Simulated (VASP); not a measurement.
# ZrTi2B3 (P-6m2) in VASP: single point with PBE

Aim: the single point of ZrTi2B3 with PBE.

Everything below comes from runs of VASP 6.6.1. Logs are shortened: lines on timing, memory, paths and dates and some standing lists are left out, and cuts for length are marked.

## Step 1: The cell of the first run

The structure is hexagonal, space group P-6m2 (No. 187). Conventional cell: a = 4.794 Å, b = 4.794 Å, c = 3.880 Å, α = 90.00°, β = 90.00°, γ = 120.00°. Zr (site symmetry -6m2) has 6 B at 2.59 Å and 9 Ti at 2.77 to 3.38 Å within 3.4 Å. Within 3.2 Å of Ti (site symmetry -6m2) lie 6 B at 2.42 Å. Ti (site symmetry -6m2) has 6 B at 2.21 Å and 3 Zr at 2.77 Å within 2.9 Å. Within 2.6 Å of B (site symmetry mm2) lie 2 B at 1.83 Å and 4 Ti at 2.21 to 2.42 Å and 2 Zr at 2.59 Å.

The cell was generated, and may not be a known phase.

## Step 2: Single point, PBE

Input file INCAR:

```
  ALGO = Normal
  EDIFF = 1E-6
  ENCUT = 500
  GGA = PE
  GGA_COMPAT = False
  ISIF = 2
  ISMEAR = 0
  LASPH = True
  LCHARG = False
  LREAL = False
  LWAVE = False
  NBANDS = 32
  NELM = 120
  PREC = Accurate
  SIGMA = 0.1
```

Input file KPOINTS:

```
k-points
0
Gamma
  6 6 4
```

Input file POSCAR:

```
ZrTi2B3
1.0
    4.7938770140      0.0000000000      0.0000000000
   -2.3969385070      4.1516192768      0.0000000000
    0.0000000000      0.0000000000      3.8803763851
Zr Ti B
1 2 3
Direct
    0.0000000000      0.0000000000      0.0000000000
    0.6666666667      0.3333333333      0.5000000000
    0.3333333333      0.6666666667      0.0000000000
    0.2057933050      0.7942066950      0.5000000000
    0.2057933050      0.4115866100      0.5000000000
    0.5884133900      0.7942066950      0.5000000000
```

Potentials or basis: VASP PAW PBE potentials, release 64 (Zr_sv, Ti_sv, B).

The run is started by

```console
$ cat potpaw_PBE.64/Zr_sv/POTCAR potpaw_PBE.64/Ti_sv/POTCAR potpaw_PBE.64/B/POTCAR > POTCAR
$ mpirun -np 1 vasp_std > vasp.out
```

OUTCAR:

```text
EDIFF = 1E-6
   ENCUT = 500
   GGA = PE
   ISIF = 2
   ISMEAR = 0
   LASPH = True
   LREAL = False
   NELM = 120
   PREC = Accurate

 ion  position               nearest neighbor table
   1  0.000  0.000  0.000-   4 2.59   6 2.59   4 2.59   6 2.59   5 2.59   5 2.59   3 2.77   3 2.77
                             3 2.77   2 3.38   2 3.38   2 3.38   2 3.38   2 3.38   2 3.38
   2  0.667  0.333  0.500-   5 2.42   6 2.42   4 2.42   4 2.42   5 2.42   6 2.42   1 3.38   1 3.38
                             1 3.38   1 3.38   1 3.38   1 3.38
   3  0.333  0.667  0.000-   4 2.21   4 2.21   6 2.21   6 2.21   5 2.21   5 2.21   1 2.77   1 2.77
                             1 2.77
   4  0.206  0.794  0.500-   6 1.83   5 1.83   3 2.21   3 2.21   2 2.42   2 2.42   1 2.59   1 2.59

   5  0.206  0.412  0.500-   4 1.83   6 1.83   3 2.21   3 2.21   2 2.42   2 2.42   1 2.59   1 2.59

   6  0.588  0.794  0.500-   4 1.83   5 1.83   3 2.21   3 2.21   2 2.42   2 2.42   1 2.59   1 2.59

  LATTYP: Found a hexagonal cell.
 ALAT       =     4.7938770140
 C/A-ratio  =     0.8094442919

  Lattice vectors:

 A1 = (   4.7938770140,   0.0000000000,   0.0000000000)
 A2 = (  -2.3969385070,   4.1516192768,   0.0000000000)
 A3 = (   0.0000000000,   0.0000000000,   3.8803763851)

Analysis of symmetry for initial positions (statically):
=====================================================================
 Subroutine PRICEL returns:
 Original cell was already a primitive cell.

 Routine SETGRP: Setting up the symmetry group for a
 hexagonal supercell.

 Subroutine GETGRP returns: Found 12 space group operations
 (whereof 12 operations were pure point group operations)
 out of a pool of 24 trial point group operations.

The static configuration has the point symmetry D_3h.

Analysis of symmetry for dynamics (positions and initial velocities):
=====================================================================
 Subroutine PRICEL returns:
 Original cell was already a primitive cell.

 Routine SETGRP: Setting up the symmetry group for a
 hexagonal supercell.

 Subroutine GETGRP returns: Found 12 space group operations
 (whereof 12 operations were pure point group operations)
 out of a pool of 24 trial point group operations.

The dynamic configuration has the point symmetry D_3h.

 Subroutine INISYM returns: Found 12 space group operations
 (whereof 12 operations are pure point group operations),
 and found     1 'primitive' translations

----------------------------------------------------------------------------------------

                                     Primitive cell

  volume of cell :      77.2286

  direct lattice vectors                    reciprocal lattice vectors
     4.793877014  0.000000000  0.000000000     0.208599427  0.120434936  0.000000000
    -2.396938507  4.151619277  0.000000000     0.000000000  0.240869871  0.000000000
     0.000000000  0.000000000  3.880376385     0.000000000  0.000000000  0.257706960

  length of vectors
     4.793877014  4.793877014  3.880376385     0.240869871  0.240869871  0.257706960

  position of ions in fractional coordinates (direct lattice)
     0.000000000  0.000000000  0.000000000
     0.666666667  0.333333333  0.500000000
     0.333333333  0.666666667  0.000000000
     0.205793305  0.794206695  0.500000000
     0.205793305  0.411586610  0.500000000
     0.588413390  0.794206695  0.500000000

  ion indices of the primitive-cell ions
   primitive index   ion index
                 1           1
                 2           2
                 3           3
                 4           4
                 5           5
                 6           6

----------------------------------------------------------------------------------------

 KPOINTS: k-points

Automatic generation of k-mesh.
 Grid dimensions read from file:
 generate k-points for:    6    6    4

 Generating k-lattice:

  Cartesian coordinates                     Fractional coordinates (reciprocal lattice)
     0.034766571  0.020072489  0.000000000     0.166666667  0.000000000  0.000000000
     0.000000000  0.040144979  0.000000000     0.000000000  0.166666667  0.000000000
     0.000000000  0.000000000  0.064426740     0.000000000  0.000000000  0.250000000

  Length of vectors
     0.040144979  0.040144979  0.064426740

  Shift w.r.t. Gamma in fractional coordinates (k-lattice)
     0.000000000  0.000000000  0.000000000

 Subroutine IBZKPT returns following result:
 ===========================================

 Found     21 irreducible k-points:

 Following reciprocal coordinates:
            Coordinates               Weight
  0.000000  0.000000  0.000000      1.000000
  0.166667  0.000000  0.000000      6.000000
  0.333333 -0.000000  0.000000      6.000000
  0.500000  0.000000  0.000000      3.000000
  0.166667  0.166667  0.000000      6.000000
  0.333333  0.166667  0.000000     12.000000
[... 13 lines left out ...]
  0.333333  0.166667  0.500000     12.000000
  0.333333  0.333333  0.500000      2.000000
   k-points           NKPTS =     21   k-points in BZ     NKDIM =     21   number of bands    NBANDS=     32
   number of dos      NEDOS =    301   number of ions     NIONS =      6
   total plane-waves  NPLWV =  36288
   dimension x,y,z NGX =    36 NGY =   36 NGZ =   28
   dimension x,y,z NGXF=    72 NGYF=   72 NGZF=   56
   ions per type =               1   2   3
   NGX,Y,Z   is equivalent  to a cutoff of  12.48, 12.48, 12.00 a.u.
   NGXF,Y,Z  is equivalent  to a cutoff of  24.97, 24.97, 23.99 a.u.
 SYSTEM =  unknown system
   PREC   = accura    normal or accurate (medium, high low for compatibility)
   ISTART =      0    job   : 0-new  1-cont  2-samecut
   ICHARG =      2    charge: 1-file 2-atom 10-const
   ISPIN  =      1    spin polarized calculation?
   LNONCOLLINEAR =      F non collinear calculations
   LSORBIT =      F    spin-orbit coupling
   LASPH  =      T    aspherical Exc in radial PAW
   ENCUT  =  500.0 eV  36.75 Ry    6.06 a.u.   8.74  8.74  7.07*2*pi/ulx,y,z
   NELM   =    120;   NELMIN=  2; NELMDL= -5     # of ELM steps
   EDIFF  = 0.1E-05   stopping-criterion for ELM
   LREAL  =      F    real-space projection
   EDIFFG = 0.1E-04   stopping-criterion for IOM
   NSW    =      0    number of steps for IOM
   IBRION =     -1    ionic relax: 0-MD 1-quasi-New 2-CG
   NFREE  =      0    steps in history (QN), initial steepest desc. (CG)
   ISIF   =      2    stress and relaxation
   ISYM   =      2    0-nonsym 1-usesym 2-fastsym
   POTIM  = 0.5000    time-step for ionic-motion
   TEBEG  =    0.0;   TEEND  =   0.0 temperature during run
   PSTRESS=    0.0 pullay stress
   NELECT =      45.0000    total number of electrons
   NUPDOWN=      -1.0000    fix difference up-down
   EMIN   =  10.00;   EMAX   =-10.00  energy-range for DOS
   EFERMI =   0.00;   METHOD = LEGACY
   ISMEAR =     0;   SIGMA  =   0.10  broadening in eV -4-tet -1-fermi 0-gaus
   EFERMI_NEDOS =   21; number of points for ismear=-14 and -15
   IALGO  =     38    algorithm
   IMIX   =      4    mixing-type and parameters
     AMIX     =   0.40;   BMIX     =  1.00
     AMIX_MAG =   1.60;   BMIX_MAG =  1.00
  volume/ion in A,a.u.               =      12.87        86.86
  Fermi-wavevector in a.u.,A,eV,Ry     =   1.367371  2.583956 25.438846  1.869702
  Thomas-Fermi vector in A             =   2.493429
   LORBIT       =      0    0 simple, 1 ext, 2 COOP (PROOUT), +10 PAW based schemes
   GGA     = PE    functional components
   LHFCALC =     F    Hartree Fock is set to
   AEXX    =    0.0000 exact exchange contribution
   IVDW    =     0    specifies the selected vdW correction
   LEPSILON=     F    determine dielectric tensor
   LRPA    =     F    only Hartree local field effects (RPA)
 non-spin polarized calculation
 Gauss-broadening in eV      SIGMA  =   0.10
  energy-cutoff  :      500.00
  volume of cell :       77.23
 maximum number of plane-waves:      1994
 NGX is ok and might be reduce to    36

 number of electron      45.0000004 magnetization

 Free energy of the ion-electron system (eV)
  ---------------------------------------------------
  ext. energy  EPLUGINS =         0.00000000
  ---------------------------------------------------
  free energy    TOTEN  =       -46.19708075 eV

  energy without entropy =      -46.16987225  energy(sigma->0) =      -46.18347650

 E-fermi :   7.7447     XC(G=0): -11.5852

 val. band max:        7.7367459975   @ k =   0.1667   0.0000   0.2500
 cond. band min:       7.7717674299   @ k =   0.1667   0.0000   0.5000
 fundamental gap:      0.0350214324
 Fermi energy:         7.7446719724

 k-point     1 :       0.0000    0.0000    0.0000
  band No.  band energies     occupation
      1     -49.1707      2.00000
      2     -48.2835      2.00000
      3     -40.4004      2.00000
      4     -25.5205      2.00000
      5     -25.3447      2.00000
      6     -25.3447      2.00000
[... 24 lines left out ...]
     31      11.3733      0.00000
     32      12.0357      0.00000

 k-point     2 :       0.1667    0.0000    0.0000
  band No.  band energies     occupation
      1     -49.1707      2.00000
      2     -48.2834      2.00000
      3     -40.4010      2.00000
      4     -25.5200      2.00000
      5     -25.3452      2.00000
      6     -25.3448      2.00000
[... 24 lines left out ...]
     31      11.5214      0.00000
     32      12.0586      0.00000

 k-point     3 :       0.3333   -0.0000    0.0000
  band No.  band energies     occupation
      1     -49.1706      2.00000
      2     -48.2831      2.00000
      3     -40.4021      2.00000
      4     -25.5190      2.00000
      5     -25.3462      2.00000
      6     -25.3446      2.00000
[... 24 lines left out ...]
     31      11.8421      0.00000
     32      12.1765      0.00000

 k-point     4 :       0.5000    0.0000    0.0000
  band No.  band energies     occupation
      1     -49.1706      2.00000
      2     -48.2830      2.00000
      3     -40.4027      2.00000
      4     -25.5186      2.00000
      5     -25.3468      2.00000
      6     -25.3443      2.00000
[... 24 lines left out ...]
     31      11.9992      0.00000
     32      12.1869      0.00000

 k-point     5 :       0.1667    0.1667    0.0000
  band No.  band energies     occupation
      1     -49.1706      2.00000
      2     -48.2832      2.00000
      3     -40.4018      2.00000
      4     -25.5193      2.00000
      5     -25.3459      2.00000
      6     -25.3447      2.00000
[... 479 lines left out ...]
     31      11.1038      0.00000
     32      11.3572      0.00000

 k-point    19 :       0.1667    0.1667    0.5000
  band No.  band energies     occupation
      1     -49.1698      2.00000
      2     -48.2819      2.00000
      3     -40.3973      2.00000
      4     -25.5352      2.00000
      5     -25.3457      2.00000
      6     -25.3416      2.00000
[... 24 lines left out ...]
     31      11.3076      0.00000
     32      12.0430      0.00000

 k-point    20 :       0.3333    0.1667    0.5000
  band No.  band energies     occupation
      1     -49.1698      2.00000
      2     -48.2816      2.00000
      3     -40.3981      2.00000
      4     -25.5362      2.00000
      5     -25.3480      2.00000
      6     -25.3421      2.00000
[... 24 lines left out ...]
     31      11.4096      0.00000
     32      12.2027      0.00000

 k-point    21 :       0.3333    0.3333    0.5000
  band No.  band energies     occupation
      1     -49.1698      2.00000
      2     -48.2816      2.00000
      3     -40.3984      2.00000
      4     -25.5366      2.00000
      5     -25.3481      2.00000
      6     -25.3429      2.00000
[... 24 lines left out ...]
     31      11.6324      0.00000
     32      12.3726      0.00000

------------------------ aborting loop because EDIFF is reached ----------------------------------------

  FORCE on cell =-STRESS in cart. coord.  units (eV):
  Direction    XX          YY          ZZ          XY          YZ          ZX
  --------------------------------------------------------------------------------------
  -------------------------------------------------------------------------------------
  Total       -0.2303968     -0.2303968      0.1149808     -0.0000000      0.0000000      0.0000000
  in kB       -4.7797899     -4.7797899      2.3853796     -0.0000000      0.0000000      0.0000000
  external PRESSURE =      -2.3914001 kB  Pullay stress =       0.0000000 kB

 VOLUME and BASIS-vectors are now :
 -----------------------------------------------------------------------------
  energy-cutoff  :      500.00
  volume of cell :       77.23
      direct lattice vectors                 reciprocal lattice vectors
     4.793877014  0.000000000  0.000000000     0.208599427  0.120434936  0.000000000
    -2.396938507  4.151619277  0.000000000     0.000000000  0.240869871  0.000000000
     0.000000000  0.000000000  3.880376385     0.000000000  0.000000000  0.257706960

 POSITION                                       TOTAL-FORCE (eV/Angst)
 -----------------------------------------------------------------------------------
      0.00000      0.00000      0.00000        -0.000000      0.000000      0.000000
      2.39694      1.38387      1.94019        -0.000000      0.000000      0.000000
     -0.00000      2.76775      0.00000        -0.000000      0.000000      0.000000
     -0.91712      3.29724      1.94019         0.010398     -0.006003     -0.000000
      0.00000      1.70875      1.94019        -0.000000      0.012006      0.000000
      0.91712      3.29724      1.94019        -0.010398     -0.006003     -0.000000
 -----------------------------------------------------------------------------------
    total drift:                               -0.000000      0.000000     -0.000000

  FREE ENERGIE OF THE ION-ELECTRON SYSTEM (eV)
  ---------------------------------------------------
  free  energy   TOTEN  =       -46.1970807457 eV

  energy  without entropy=      -46.1698722541  energy(sigma->0) =      -46.18347650
```

Wall time 49 s (1 thread of Intel Xeon 8481C, shared host); peak memory 0.2 GiB.

What came out:

| Item | Value |
| --- | --- |
| Free energy | -46.1971 eV |
| Pressure | -0.2 GPa |
| Largest force | 0.012 eV/Å |
| Band gap on the k mesh | zero (an odd number of electrons rules out a gap without spin polarisation) |

Forces on the atoms (eV/Å):
```
Zr   0.000  0.000  0.000
Ti   0.000  0.000  0.000
Ti   0.000  0.000  0.000
B    0.010 -0.006  0.000
B    0.000  0.012  0.000
B   -0.010 -0.006  0.000
```

Levels at points of the mesh, in eV from the Fermi level:
```
           k point  band 18  band 19  band 20  band 21  band 22  band 23  band 24  band 25  band 26  band 27
(0.00, 0.00, 0.00)    -1.89    -1.89    -1.59    -1.59    -1.31     0.67     0.67     1.47     1.47     1.55
(0.50, 0.00, 0.00)    -2.15    -1.81    -1.45    -1.21    -0.62    -0.25     0.05     1.83     1.90     2.23
(0.00, 0.00, 0.50)    -2.20    -2.20    -1.00    -1.00    -0.56     0.13     0.13     1.99     2.19     2.19
(0.50, 0.00, 0.50)    -1.75    -1.46    -0.97    -0.84    -0.42    -0.40     0.50     1.54     2.11     2.34
```

Caveat: the k points lie up to 0.40 Å⁻¹ apart, too coarse for converged energies and pressures of a metal; an odd number of electrons without spin polarisation forces a metal; a magnetic or distorted state may lie lower.

The gap in the log of VASP goes by the Fermi energy; the results here count the filled bands.